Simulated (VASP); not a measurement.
# H10SO4 in VASP: a series of runs, part 2 of 2

VASP 6.6.1.

### 5 Single point, r2SCAN+D3(BJ)

POSCAR

```
H10SO4
1.0
    6.1622400000      0.0000000000      0.0000000000
    0.0000000000      6.1622400000      0.0000000000
    0.0000000000      0.0000000000      6.1622400000
O H S
4 10 1
Direct
    0.7989627149      0.5985972633      0.4568630887
    0.0596698603      0.3514468765      0.2286181648
    0.4173482370      0.3643967129      0.6252271901
    0.8781060134      0.2964019577      0.8030521369
    0.8753797320      0.7337916082      0.4763852106
    0.8936847640      0.4996721971      0.3739711533
    0.0473691385      0.3670743106      0.0737556473
    0.2104754115      0.3908481331      0.2600839954
    0.5415563172      0.4509723737      0.5801461806
    0.4235310536      0.2465986395      0.5169873293
    0.7260833723      0.2735693514      0.8330736875
    0.8811893078      0.3953919354      0.6847185439
    0.1221309134      1.0353053435      0.2902678247
    0.1443630887      0.9917172976      0.5892986966
    0.2315554084      0.8804265981      0.4129991691
```

INCAR.step1

```
SYSTEM = H10SO4
PREC = Accurate ; ENCUT = 520
ISMEAR = -1 ; SIGMA = 0.02
LREAL = Auto ; LASPH = .True.
NELM = 60 ; NBANDS = 33
GGA = PE ; ALGO = Normal
EDIFF = 1E-4 ; LWAVE = .True.
LCHARG = .False.
```

INCAR.step2

```
SYSTEM = H10SO4
PREC = Accurate ; ENCUT = 520
EDIFF = 1E-6 ; ISMEAR = -1
SIGMA = 0.02 ; LREAL = Auto
LASPH = .True. ; NELM = 60
ALGO = Normal ; ISIF = 2
LWAVE = .False. ; LCHARG = .False.
METAGGA = R2SCAN ; LMIXTAU = .True.
IVDW = 12 ; VDW_S6 = 1.0
VDW_S8 = 0.78981345 ; VDW_A1 = 0.49484001
VDW_A2 = 5.73083694 ; NBANDS = 33
ISTART = 1
```

KPOINTS

```
Automatic mesh
0
Gamma
  1 1 1
  0 0 0
```

Potentials or basis: VASP PAW PBE potentials, release 64 (O, H, S).

Command:

```
$ cat potpaw_PBE.64/O/POTCAR potpaw_PBE.64/H/POTCAR potpaw_PBE.64/S/POTCAR > POTCAR
$ cp INCAR.step1 INCAR
$ mpirun -np 1 vasp_gam > vasp.out
$ cp INCAR.step2 INCAR
$ mpirun -np 1 vasp_gam > vasp.out
```

OUTCAR:

```text
SYSTEM = H10SO4
   PREC = Accurate
   ENCUT = 520
   EDIFF = 1E-6
   ISMEAR = -1
   LREAL = Auto
   LASPH = .True.
   NELM = 60
   ISIF = 2
   METAGGA = R2SCAN
   IVDW = 12
   ISTART = 1
 IVDW          = 12

 ion  position               nearest neighbor table
   1  0.799  0.599  0.457-   5 0.96   6 0.99
   2  0.060  0.351  0.229-   7 0.96   8 0.98
   3  0.417  0.364  0.625-   9 0.97  10 0.99
   4  0.878  0.296  0.803-  12 0.95  11 0.97
   5  0.875  0.734  0.476-   1 0.96
   6  0.894  0.500  0.374-   1 0.99
   7  0.047  0.367  0.074-   2 0.96
   8  0.210  0.391  0.260-   2 0.98
   9  0.542  0.451  0.580-   3 0.97
  10  0.424  0.247  0.517-   3 0.99
  11  0.726  0.274  0.833-   4 0.97
  12  0.881  0.395  0.685-   4 0.95
  13  0.122  0.035  0.290-  15 1.39
  14  0.144  0.992  0.589-  15 1.39
  15  0.232  0.880  0.413-  13 1.39  14 1.39

[... 225 lines left out ...]
     32       7.2563      0.00000
 [bands above 32 left out]

------------------------ aborting loop because EDIFF is reached ----------------------------------------

 Edisp (eV)   -0.21720

 E8    (eV) :    -0.0358

  FORCE on cell =-STRESS in cart. coord.  units (eV):
  Direction    XX          YY          ZZ          XY          YZ          ZX
  --------------------------------------------------------------------------------------
  -------------------------------------------------------------------------------------
  Total      -0.78335    -0.91486    -0.23868     1.00475    -1.51343     0.39248
  in kB      -5.36356    -6.26398    -1.63424     6.87947   -10.36236     2.68725
  external pressure =       -4.42 kB  Pullay stress =        0.00 kB

 VOLUME and BASIS-vectors are now :
 -----------------------------------------------------------------------------
  energy-cutoff  :      520.00
  volume of cell :      234.00
      direct lattice vectors                 reciprocal lattice vectors
     6.162240000  0.000000000  0.000000000     0.162278652  0.000000000  0.000000000
     0.000000000  6.162240000  0.000000000     0.000000000  0.162278652  0.000000000
     0.000000000  0.000000000  6.162240000     0.000000000  0.000000000  0.162278652

 POSITION                                       TOTAL-FORCE (eV/Angst)
 -----------------------------------------------------------------------------------
      4.92340      3.68870      2.81530        -0.753969     -0.604452      0.464599
      0.36770      2.16570      1.40880         1.054204      0.021492      0.253396
      2.57180      2.24550      3.85280         0.365876     -0.584014     -0.946327
      5.41110      1.82650      4.94860         0.255614     -0.910717      1.143597
      5.39430      4.52180      2.93560         0.229704     -0.126699     -0.155338
      5.50710      3.07910      2.30450         0.131100      0.520568     -0.227471
      0.29190      2.26200      0.45450        -0.532731     -0.136020     -0.827833
      1.29700      2.40850      1.60270        -0.615932     -0.018987      0.181063
      3.33720      2.77900      3.57500        -0.007287      0.466642      0.039956
      2.60990      1.51960      3.18580        -0.233183      0.211616      0.789169
      4.47430      1.68580      5.13360        -0.042076      0.025857     -0.096431
      5.43010      2.43650      4.21940        -0.081987      0.914801     -0.788434
      0.75260      0.21756      1.78870         0.567989     -0.731157      0.226900
      0.88960      6.11120      3.63140         0.539399     -0.703098     -0.620308
      1.42690      5.42540      2.54500        -0.876722      1.654166      0.563460
 -----------------------------------------------------------------------------------
    total drift:                                0.002586      0.005630      0.000874

  FREE ENERGIE OF THE ION-ELECTRON SYSTEM (eV)
  ---------------------------------------------------
  free  energy   TOTEN  =       -78.0652092166 eV

  energy  without entropy=      -78.0652092166  energy(sigma->0) =      -78.06520922
```

Run time: 42 s. Hardware: 1 thread of Intel Xeon 6975P-C (Granite Rapids), shared host; peak memory 0.33 GiB.

What came out:

```
Free energy                : -78.0652 eV
Pressure                   : -0.4 GPa
Largest force              : 1.955 eV/Å
Band gap on the k mesh     : 4.79 eV
Dispersion energy per atom : -0.014 eV
```

Forces on the atoms (eV/Å):
```
O   -0.754 -0.604  0.465
O    1.054  0.021  0.253
O    0.366 -0.584 -0.946
O    0.256 -0.911  1.144
H    0.230 -0.127 -0.155
H    0.131  0.521 -0.227
H   -0.533 -0.136 -0.828
H   -0.616 -0.019  0.181
H   -0.007  0.467  0.040
H   -0.233  0.212  0.789
H   -0.042  0.026 -0.096
H   -0.082  0.915 -0.788
H    0.568 -0.731  0.227
H    0.539 -0.703 -0.620
S   -0.877  1.654  0.563
```

Stress tensor (GPa, compression positive):
```
-0.54  0.69  0.27
 0.69 -0.63 -1.04
 0.27 -1.04 -0.16
```

Caveat: the k points lie up to 1.02 Å⁻¹ apart; the PAW data sets were made with another functional, which shifts forces and pressure a little.

### 6 Single point, r2SCAN+D3(BJ)

POSCAR

```
H10SO4
1.0
    6.1622400000      0.0000000000      0.0000000000
    0.0000000000      6.1622400000      0.0000000000
    0.0000000000      0.0000000000      6.1622400000
O H S
4 10 1
Direct
    0.7679025809      0.5781014696      0.4844342317
    0.0557102612      0.3599827336      0.1832125980
    0.3932174015      0.3666523861      0.6748195461
    0.8509892507      0.2714759568      0.8254628187
    0.8386236174      0.7140098406      0.4737400685
    0.8399380745      0.4994936906      0.3652567897
   -0.0385087241      0.3226099600      0.0506958509
    0.1562094303      0.4709001921      0.1304558083
    0.4968972322      0.4705269512      0.6260223555
    0.3924546918      0.2661369891      0.5556907878
    0.6951855170      0.2646440255      0.8274101625
    0.8729455523      0.3983778626      0.7346192294
    0.1746767409      1.0941800384      0.3959112271
    0.1824498884      0.8790472296      0.6134782157
    0.2749000364      0.9025289505      0.4225736096
```

INCAR.step1

```
SYSTEM = H10SO4
ALGO = Normal
EDIFF = 1E-5
ENCUT = 910
GGA = PE
GGA_COMPAT = .False.
ISMEAR = -1
LASPH = .True.
LCHARG = .False.
LREAL = Auto
LWAVE = .True.
NBANDS = 33
NELM = 120
PREC = Accurate
SIGMA = 0.02
```

INCAR.step2

```
SYSTEM = H10SO4
ALGO = Normal
EDIFF = 1E-6
ENCUT = 910
GGA_COMPAT = .False.
ISIF = 2
ISMEAR = -1
ISTART = 1
IVDW = 12
LASPH = .True.
LCHARG = .False.
LMIXTAU = .True.
LREAL = Auto
LWAVE = .False.
METAGGA = R2SCAN
NBANDS = 33
NELM = 120
PREC = Accurate
SIGMA = 0.02
VDW_A1 = 0.49484001
VDW_A2 = 5.73083694
VDW_S6 = 1.0
VDW_S8 = 0.78981345
```

KPOINTS

```
k-points
0
Gamma
  1 1 1
  0 0 0
```

Potentials or basis: VASP PAW PBE potentials, release 64 (O_h, H_h, S).

Command:

```
$ cat potpaw_PBE.64/O_h/POTCAR potpaw_PBE.64/H_h/POTCAR potpaw_PBE.64/S/POTCAR > POTCAR
$ cp INCAR.step1 INCAR
$ mpirun -np 1 vasp_gam > vasp.out
$ cp INCAR.step2 INCAR
$ mpirun -np 1 vasp_gam > vasp.out
```

Wall time 2.1 min (1 thread of Intel Xeon Platinum 8375C at 2.90GHz (Ice Lake), shared host); peak memory 0.61 GiB.

It converged, with:

- Free energy: -78.4898 eV
- Pressure: 0.0 GPa
- Largest force: 1.234 eV/Å
- Band gap on the k mesh: 4.93 eV
- Dispersion energy per atom: -0.014 eV

Forces in eV/Å, atoms in the order of the input:
```
O   -0.021 -0.936 -0.335
O   -0.404  0.454 -0.679
O   -0.165 -0.125  0.357
O   -0.025  0.066 -0.050
H    0.279  1.023  0.107
H    0.060 -0.166  0.266
H    0.950  0.189  0.765
H   -0.502 -0.555  0.251
H    0.512  0.733 -0.254
H   -0.158 -0.394 -0.031
H   -0.477 -0.218  0.045
H    0.159 -0.021 -0.284
H   -0.125  0.027 -0.327
H   -0.162 -0.168  0.644
S    0.081  0.094 -0.475
```

Stress tensor (GPa, compression positive):
```
-0.38  0.71  0.03
 0.71  0.44 -0.17
 0.03 -0.17  0.04
```

Levels at points of the mesh, in eV from the valence-band top:
```csv
k point,band 17,band 18,band 19,band 20,band 21,band 22,band 23,band 24
"(0.00, 0.00, 0.00)",-1.26,-0.92,-0.74,0.00,4.93,6.43,7.76,8.58
```

Caveat: the k points lie up to 1.02 Å⁻¹ apart; the cutoff is under 1.25 times the usual one of these potentials, so pressure, stress and relaxed cells hold a basis-set (Pulay) error; the PAW data sets were made with another functional, which shifts forces and pressure a little.
